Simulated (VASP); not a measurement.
Input of a VASP 6.6.1 run:

File INCAR:

```
ALGO = Normal
DIPOL = 0.5 0.5 0.500
EDIFF = 1E-6
ENCUT = 520
GGA = PE
GGA_COMPAT = F
IDIPOL = 3
ISIF = 2
ISMEAR = 0
IVDW = 12
LASPH = T
LCHARG = T
LDIPOL = T
LELF = T
LREAL = F
LVACPOTAV = T
LVHAR = T
LWAVE = F
NBANDS = 11
NELM = 120
NELMDL = -8
PREC = Accurate
SIGMA = 0.02
```

Contents of KPOINTS:

```
k-points
0
Gamma
  6 6 1
```

POSCAR

```
MgSe
1.0
    4.0830000000      0.0000000000      0.0000000000
   -2.0415000000      3.5359817237      0.0000000000
    0.0000000000      0.0000000000     28.0000000000
Mg Se
1 1
Direct
    0.3333333333      0.6666666667      0.5076607143
    0.6666666667      0.3333333333      0.4923392857
```

Potentials or basis: VASP PAW PBE potentials, release 64 (Mg, Se).

Launch:

```bash
$ cat potpaw_PBE.64/Mg/POTCAR potpaw_PBE.64/Se/POTCAR > POTCAR
$ mpirun -np 1 vasp_std > vasp.out
```

Q: What does it give for the largest force?

A: 0.013 eV/Å.

Q: What does it give for the dispersion energy per atom?

A: -0.136 eV.

Q: What does it give for the band gap on the k mesh?

A: 3.11 eV (least direct gap 3.25 eV).

Forces in eV/Å, atoms in the order of the input:
```
Mg   0.000  0.000  0.013
Se   0.000  0.000 -0.013
```

Timing: the PBE+D3(BJ) single point behind this (2 atoms in its input) took 2.4 min of wall time on one MPI rank of Intel Xeon 8259CL. The host was shared with other jobs.
